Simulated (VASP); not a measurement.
A run of VASP 6.6.1 is set up as follows.

Contents of INCAR:

```
PREC = Accurate
ENCUT = 520
EDIFF = 1E-7
ISMEAR = 0
SIGMA = 0.15
LREAL = F
LASPH = T
NELM = 60
ALGO = Normal
ISIF = 2
LWAVE = F
LCHARG = F
GGA = PS
NBANDS = 12
```

Contents of KPOINTS:

```
Automatic mesh
0
Gamma
  16 16 16
```

The input POSCAR:

```
Y
1.0
    0.0000000000      2.4850000000      2.8110320000
    2.4850000000      0.0000000000      2.8110320000
    2.4850000000      2.4850000000      0.0000000000
Y
1
Direct
    0.0000000000      0.0000000000      0.0000000000
```

Potentials or basis: VASP PAW PBE potentials, release 64 (Y_sv).

Command:

```console
$ cat potpaw_PBE.64/Y_sv/POTCAR > POTCAR
$ mpirun -np 1 vasp_std > vasp.out
```

(1) Estimate the band gap on the k mesh.

(2) Predict the pressure.

## Answers

(1) zero (an odd number of electrons rules out a gap without spin polarisation).

(2) -4.2 GPa.

Caveat: the cell differs from its parent crystal (strain +0.1312 x Voigt [0, 0, 1, 0, 0, 0]); the cell stands under tension; the PAW data sets were made with another functional, which shifts forces and pressure a little.

Timing: the PBEsol single point behind this took 2.1 min on one MPI rank of Intel Xeon 8481C. The host was shared with other jobs.
